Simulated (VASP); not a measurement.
Here is a VASP 6.6.1 calculation.

The input INCAR:

```
SYSTEM = LiBe4
PREC = Accurate ; ENCUT = 750
EDIFF = 1E-7 ; ISMEAR = 0
SIGMA = 0.2 ; LREAL = .False.
LASPH = .True. ; NELM = 120
ALGO = Normal ; ISIF = 3
LWAVE = .False. ; LCHARG = .False.
GGA = PE ; IBRION = 2
NSW = 36 ; EDIFFG = -0.08
GGA_COMPAT = .False. ; NELMIN = 4
```

Contents of KPOINTS:

```
Automatic mesh
0
Gamma
  6 5 3
  0 0 0
```

File POSCAR:

```
LiBe4
1.0
    2.5697418000      0.0000000000      0.0000000000
    0.0000000000      3.1545201100      0.0000000000
    0.0000000000      0.0000000000      4.8861351500
Li Be
1 4
Direct
    0.0000000000      0.5000000000      0.5000000000
    0.0000000000      0.0000000000      0.3012770800
    0.0000000000      0.0000000000      0.6987229200
    0.5000000000      0.5000000000      0.0000000000
    0.0000000000      0.0000000000      0.0000000000
```

Potentials or basis: VASP PAW PBE potentials, release 64 (Li_sv, Be).

The run is started by

```sh
$ cat potpaw_PBE.64/Li_sv/POTCAR potpaw_PBE.64/Be/POTCAR > POTCAR
$ mpirun -np 1 vasp_std > vasp.out
```

Task: Estimate the relaxed volume.

Result: 10.41 Å³/atom.

Task: Estimate the band gap on the k mesh.

Result: Zero (an odd number of electrons rules out a gap without spin polarisation).

Stress tensor (GPa, compression positive):
```
 0.19  0.00  0.00
 0.00  0.89  0.00
 0.00  0.00 -0.40
```

Caveat: the k points lie up to 0.49 Å⁻¹ apart in the final cell, too coarse for converged energies and pressures of a metal; the volume moved by over 15 % at a fixed basis, so the end points are rough.

Run time: the PBE cell relaxation behind this (5 atoms in its input) took 1.7 min of wall time on one MPI rank of Intel Xeon 8481C. The host was shared, so the time is rough.
